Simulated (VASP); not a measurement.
# Ti4C in VASP: a series of runs

Ti4C is run at these levels: PBE; tasks: single point.

Program: VASP 6.6.1. These are calculated values, not measurements. Logs are shortened: lines on timing, memory, paths and dates and some standing lists are left out, and cuts for length are marked.

## 1. The cell of the first run

The cell holds a slab with vacuum, 5 atoms: a = 2.908 Å, b = 4.112 Å, c = 19.654 Å, α = 90.00°, β = 90.00°, γ = 90.00°.

## 2. Single point, PBE

Input file INCAR:

```
SYSTEM = Ti4C
PREC = Accurate
ENCUT = 520
EDIFF = 1E-6
ISMEAR = 0
SIGMA = 0.1
LREAL = .False.
LASPH = .True.
NELM = 80
ALGO = Normal
ISIF = 2
LWAVE = .False.
LCHARG = .False.
LDIPOL = .True.
IDIPOL = 3
DIPOL = 0.5 0.5 0.335
GGA = PE
NBANDS = 34
```

Input file KPOINTS:

```
regular mesh
0
Gamma
  9 7 1
  0 0 0
```

Input file POSCAR:

```
Ti4C
1.0
    2.9076478547      0.0000000000      0.0000000000
    0.0000000000      4.1120350307      0.0000000000
    0.0000000000      0.0000000000     19.6538060989
Ti C
4 1
Direct
    0.5000000000      0.5000000000      0.2035229197
    0.0000000000      0.0000000000      0.2774945423
    0.5000000000      0.5000000000      0.3439527020
    0.0000000000      0.0000000000      0.4148716059
    0.3333333333      0.4000000000      0.4364678474
```

Potentials or basis: VASP PAW PBE potentials, release 64 (Ti_sv, C).

Launch:

```bash
cat potpaw_PBE.64/Ti_sv/POTCAR potpaw_PBE.64/C/POTCAR > POTCAR
mpirun -np 1 vasp_std > vasp.out
```

OUTCAR:

```text
SYSTEM = Ti4C
   PREC = Accurate
   ENCUT = 520
   EDIFF = 1E-6
   ISMEAR = 0
   LREAL = .False.
   LASPH = .True.
   NELM = 80
   ISIF = 2
   GGA = PE

 ion  position               nearest neighbor table
   1  0.500  0.500  0.204-   3 2.76   2 2.91   2 2.91   2 2.91   2 2.91
   2  0.000  0.000  0.277-   4 2.70   3 2.84   3 2.84   3 2.84   3 2.84   1 2.91   1 2.91   1 2.91
                             1 2.91
   3  0.500  0.500  0.344-   5 1.93   1 2.76   2 2.84   2 2.84   2 2.84   2 2.84   4 2.88   4 2.88
                             4 2.88   4 2.88
   4  0.000  0.000  0.415-   5 1.96   2 2.70   3 2.88   3 2.88   3 2.88   3 2.88
   5  0.333  0.400  0.436-   3 1.93   4 1.96

  LATTYP: Found a simple orthorhombic cell.
 ALAT       =     2.9076478547
 B/A-ratio  =     1.4142135624
 C/A-ratio  =     6.7593488211

  Lattice vectors:

 A1 = (   2.9076478547,   0.0000000000,   0.0000000000)
 A2 = (   0.0000000000,   4.1120350307,   0.0000000000)
 A3 = (   0.0000000000,   0.0000000000,  19.6538060989)

Analysis of symmetry for initial positions (statically):
=====================================================================
 Subroutine PRICEL returns:
 Original cell was already a primitive cell.

 Routine SETGRP: Setting up the symmetry group for a
 simple orthorhombic supercell.

 Subroutine GETGRP returns: Found  1 space group operations
 (whereof  1 operations were pure point group operations)
 out of a pool of  8 trial point group operations.

The static configuration has the point symmetry C_1 .

Analysis of symmetry for dynamics (positions and initial velocities):
=====================================================================
 Subroutine PRICEL returns:
 Original cell was already a primitive cell.

 Routine SETGRP: Setting up the symmetry group for a
 simple orthorhombic supercell.

 Subroutine GETGRP returns: Found  1 space group operations
 (whereof  1 operations were pure point group operations)
 out of a pool of  8 trial point group operations.

The dynamic configuration has the point symmetry C_1 .

 Subroutine INISYM returns: Found  1 space group operations
 (whereof  1 operations are pure point group operations),
 and found     1 'primitive' translations

----------------------------------------------------------------------------------------

                                     Primitive cell

  volume of cell :     234.9878

  direct lattice vectors                    reciprocal lattice vectors
     2.907647855  0.000000000  0.000000000     0.343920602  0.000000000  0.000000000
     0.000000000  4.112035031  0.000000000     0.000000000  0.243188590  0.000000000
     0.000000000  0.000000000 19.653806099     0.000000000  0.000000000  0.050880730

  length of vectors
     2.907647855  4.112035031 19.653806099     0.343920602  0.243188590  0.050880730

  position of ions in fractional coordinates (direct lattice)
     0.500000000  0.500000000  0.203522920
     0.000000000  0.000000000  0.277494542
     0.500000000  0.500000000  0.343952702
     0.000000000  0.000000000  0.414871606
     0.333333333  0.400000000  0.436467847

  ion indices of the primitive-cell ions
   primitive index   ion index
                 1           1
                 2           2
                 3           3
                 4           4
                 5           5

----------------------------------------------------------------------------------------

 KPOINTS: regular mesh

Automatic generation of k-mesh.
 Grid dimensions read from file:
 generate k-points for:    9    7    1

 Generating k-lattice:

  Cartesian coordinates                     Fractional coordinates (reciprocal lattice)
     0.038213400  0.000000000  0.000000000     0.111111111  0.000000000  0.000000000
     0.000000000  0.034741227  0.000000000     0.000000000  0.142857143  0.000000000
     0.000000000  0.000000000  0.050880730     0.000000000  0.000000000  1.000000000

  Length of vectors
     0.038213400  0.034741227  0.050880730

  Shift w.r.t. Gamma in fractional coordinates (k-lattice)
     0.000000000  0.000000000  0.000000000

 Subroutine IBZKPT returns following result:
 ===========================================

 Found     32 irreducible k-points:

 Following reciprocal coordinates:
            Coordinates               Weight
  0.000000  0.000000  0.000000      1.000000
  0.111111  0.000000  0.000000      2.000000
  0.222222  0.000000  0.000000      2.000000
  0.333333  0.000000  0.000000      2.000000
  0.444444  0.000000  0.000000      2.000000
  0.000000  0.142857  0.000000      2.000000
[... 16 lines left out ...]
  0.444444 -0.285714  0.000000      2.000000
  0.000000  0.428571  0.000000      2.000000
 [... further k-points ...]
   k-points           NKPTS =     32   k-points in BZ     NKDIM =     32   number of bands    NBANDS=     34
   number of dos      NEDOS =    301   number of ions     NIONS =      5
   total plane-waves  NPLWV = 115200
   dimension x,y,z NGX =    24 NGY =   32 NGZ =  150
   dimension x,y,z NGXF=    48 NGYF=   64 NGZF=  300
   ions per type =               4   1
   NGX,Y,Z   is equivalent  to a cutoff of  13.72, 12.94, 12.69 a.u.
   NGXF,Y,Z  is equivalent  to a cutoff of  27.44, 25.87, 25.38 a.u.
 SYSTEM =  Ti4C
   PREC   = accura    normal or accurate (medium, high low for compatibility)
   ISTART =      0    job   : 0-new  1-cont  2-samecut
   ICHARG =      2    charge: 1-file 2-atom 10-const
   ISPIN  =      1    spin polarized calculation?
   LNONCOLLINEAR =      F non collinear calculations
   LSORBIT =      F    spin-orbit coupling
   LASPH  =      T    aspherical Exc in radial PAW
   ENCUT  =  520.0 eV  38.22 Ry    6.18 a.u.   5.41  7.65 36.54*2*pi/ulx,y,z
   NELM   =     80;   NELMIN=  2; NELMDL= -5     # of ELM steps
   EDIFF  = 0.1E-05   stopping-criterion for ELM
   LREAL  =      F    real-space projection
   EDIFFG = 0.1E-04   stopping-criterion for IOM
   NSW    =      0    number of steps for IOM
   IBRION =     -1    ionic relax: 0-MD 1-quasi-New 2-CG
   NFREE  =      0    steps in history (QN), initial steepest desc. (CG)
   ISIF   =      2    stress and relaxation
   ISYM   =      2    0-nonsym 1-usesym 2-fastsym
   POTIM  = 0.5000    time-step for ionic-motion
   TEBEG  =    0.0;   TEEND  =   0.0 temperature during run
   PSTRESS=    0.0 pullay stress
   NELECT =      52.0000    total number of electrons
   NUPDOWN=      -1.0000    fix difference up-down
   EMIN   =  10.00;   EMAX   =-10.00  energy-range for DOS
   EFERMI =   0.00;   METHOD = LEGACY
   ISMEAR =     0;   SIGMA  =   0.10  broadening in eV -4-tet -1-fermi 0-gaus
   EFERMI_NEDOS =   21; number of points for ismear=-14 and -15
   IALGO  =     38    algorithm
   IMIX   =      4    mixing-type and parameters
     AMIX     =   0.40;   BMIX     =  1.00
     AMIX_MAG =   1.60;   BMIX_MAG =  1.00
  volume/ion in A,a.u.               =      47.00       317.16
  Fermi-wavevector in a.u.,A,eV,Ry     =   0.990210  1.871226 13.340741  0.980517
  Thomas-Fermi vector in A             =   2.121865
   LORBIT       =      0    0 simple, 1 ext, 2 COOP (PROOUT), +10 PAW based schemes
   GGA     = PE    functional components
   LHFCALC =     F    Hartree Fock is set to
   AEXX    =    0.0000 exact exchange contribution
   IVDW    =     0    specifies the selected vdW correction
   LEPSILON=     F    determine dielectric tensor
   LRPA    =     F    only Hartree local field effects (RPA)
 non-spin polarized calculation
 Gauss-broadening in eV      SIGMA  =   0.10
  energy-cutoff  :      520.00
  volume of cell :      234.99
 maximum number of plane-waves:      6369
 NGX is ok and might be reduce to    24

 dipolmoment           0.000000      0.000000     -0.163995 electrons x Angstroem

 number of electron      52.0000013 magnetization

 dipolmoment           0.000000      0.000000      0.104779 electrons x Angstroem

 Free energy of the ion-electron system (eV)
  ---------------------------------------------------
  ext. energy  EPLUGINS =         0.00000000
  ---------------------------------------------------
  free energy    TOTEN  =       -36.91407086 eV

  energy without entropy =      -36.88317848  energy(sigma->0) =      -36.89862467

 E-fermi :  -0.1529     XC(G=0):  -4.6745

 val. band max:       -0.1753167537   @ k =   0.1111   0.4286   0.0000
 cond. band min:      -0.1512918458   @ k =   0.2222   0.4286   0.0000
 fundamental gap:      0.0240249079
 Fermi energy:        -0.1528723590

 k-point     1 :       0.0000    0.0000    0.0000
  band No.  band energies     occupation
      1     -57.1253      2.00000
      2     -57.0654      2.00000
      3     -56.6197      2.00000
      4     -56.4345      2.00000
      5     -33.5185      2.00000
      6     -33.4634      2.00000
[... 26 lines left out ...]
     33       1.5910      0.00000
     34       1.7151      0.00000

 k-point     2 :       0.1111    0.0000    0.0000
  band No.  band energies     occupation
      1     -57.1202      2.00000
      2     -57.0601      2.00000
      3     -56.6139      2.00000
      4     -56.4318      2.00000
      5     -33.5148      2.00000
      6     -33.4584      2.00000
[... 26 lines left out ...]
     33       1.6464      0.00000
     34       1.8218      0.00000

 k-point     3 :       0.2222    0.0000    0.0000
  band No.  band energies     occupation
      1     -57.1074      2.00000
      2     -57.0469      2.00000
      3     -56.5989      2.00000
      4     -56.4250      2.00000
      5     -33.5067      2.00000
      6     -33.4518      2.00000
[... 26 lines left out ...]
     33       1.6411      0.00000
     34       1.7253      0.00000

 k-point     4 :       0.3333    0.0000    0.0000
  band No.  band energies     occupation
      1     -57.0928      2.00000
      2     -57.0317      2.00000
      3     -56.5814      2.00000
      4     -56.4176      2.00000
      5     -33.5082      2.00000
      6     -33.4821      2.00000
[... 26 lines left out ...]
     33       1.8322      0.00000
     34       2.0975      0.00000

 k-point     5 :       0.4444    0.0000    0.0000
  band No.  band energies     occupation
      1     -57.0833      2.00000
      2     -57.0218      2.00000
      3     -56.5698      2.00000
      4     -56.4129      2.00000
      5     -33.5645      2.00000
      6     -33.4942      2.00000
[... 621 lines left out ...]
 k-point    22 :       0.4444    0.2857    0.0000
  band No.  band energies     occupation
      1     -57.0830      2.00000
      2     -57.0214      2.00000
      3     -56.5692      2.00000
      4     -56.4130      2.00000
      5     -33.5722      2.00000
      6     -33.4855      2.00000
[... 26 lines left out ...]
     33       1.8739      0.00000
     34       2.1618      0.00000

 k-point    23 :       0.4444   -0.2857    0.0000
  band No.  band energies     occupation
      1     -57.0830      2.00000
      2     -57.0214      2.00000
      3     -56.5692      2.00000
      4     -56.4130      2.00000
      5     -33.5713      2.00000
      6     -33.4854      2.00000
[... 26 lines left out ...]
     33       1.7532      0.00000
     34       2.0925      0.00000

 k-point    24 :       0.0000    0.4286    0.0000
  band No.  band energies     occupation
      1     -57.1217      2.00000
      2     -57.0614      2.00000
      3     -56.6088      2.00000
      4     -56.4524      2.00000
      5     -33.5506      2.00000
      6     -33.5107      2.00000
[... 26 lines left out ...]
     33       1.4762      0.00000
     34       1.6689      0.00000

 [... further k-points ...]

------------------------ aborting loop because EDIFF is reached ----------------------------------------

 vacuum level on the upper side and lower side of the slab       (xc-potential included)         0.757        -0.894

  FORCE on cell =-STRESS in cart. coord.  units (eV):
  Direction    XX          YY          ZZ          XY          YZ          ZX
  --------------------------------------------------------------------------------------
  -------------------------------------------------------------------------------------
  Total       -0.0067747     -5.5890988      3.6712849      0.9025661      0.1599082     -0.9885060
  in kB       -0.0461905    -38.1072042     25.0312991      6.1538134      1.0902752     -6.7397625
  external PRESSURE =      -4.3740319 kB  Pullay stress =       0.0000000 kB

 VOLUME and BASIS-vectors are now :
 -----------------------------------------------------------------------------
  energy-cutoff  :      520.00
  volume of cell :      234.99
      direct lattice vectors                 reciprocal lattice vectors
     2.907647855  0.000000000  0.000000000     0.343920602  0.000000000  0.000000000
     0.000000000  4.112035031  0.000000000     0.000000000  0.243188590  0.000000000
     0.000000000  0.000000000 19.653806099     0.000000000  0.000000000  0.050880730

 POSITION                                       TOTAL-FORCE (eV/Angst)
 -----------------------------------------------------------------------------------
      1.45382      2.05602      4.00000        -0.013217     -0.060658      0.141252
      0.00000      0.00000      5.45382         0.013530      0.107667     -1.020219
      1.45382      2.05602      6.75998         0.608976     -0.112133     -1.080856
      0.00000      0.00000      8.15381        -0.237263     -0.034788      1.915666
      0.96922      1.64481      8.57825        -0.372027      0.099913      0.044158
 -----------------------------------------------------------------------------------
    total drift:                               -0.000016     -0.000065      0.001305

  FREE ENERGIE OF THE ION-ELECTRON SYSTEM (eV)
  ---------------------------------------------------
  free  energy   TOTEN  =       -36.9140708598 eV

  energy  without entropy=      -36.8831784820  energy(sigma->0) =      -36.89862467

 vacuum level on the upper side and lower side of the slab         4.699         3.061
```

Run time: 4.7 min. Hardware: 1 thread of AMD EPYC 9R45 (Zen 5), shared host; peak memory 0.42 GiB.

Results:

| Item | Value |
| --- | --- |
| Free energy | -36.9141 eV |
| Largest force | 1.931 eV/Å |
| Band gap on the k mesh | zero (bands 26 and 27 overlap by 0.32 eV) |

Forces in eV/Å, atoms in the order of the input:
```
Ti  -0.013 -0.061  0.141
Ti   0.014  0.108 -1.020
Ti   0.609 -0.112 -1.081
Ti  -0.237 -0.035  1.916
C   -0.372  0.100  0.044
```

(Part 1 of 2 ends here.)

The gap in the log of VASP goes by the Fermi energy; the results here count the filled bands.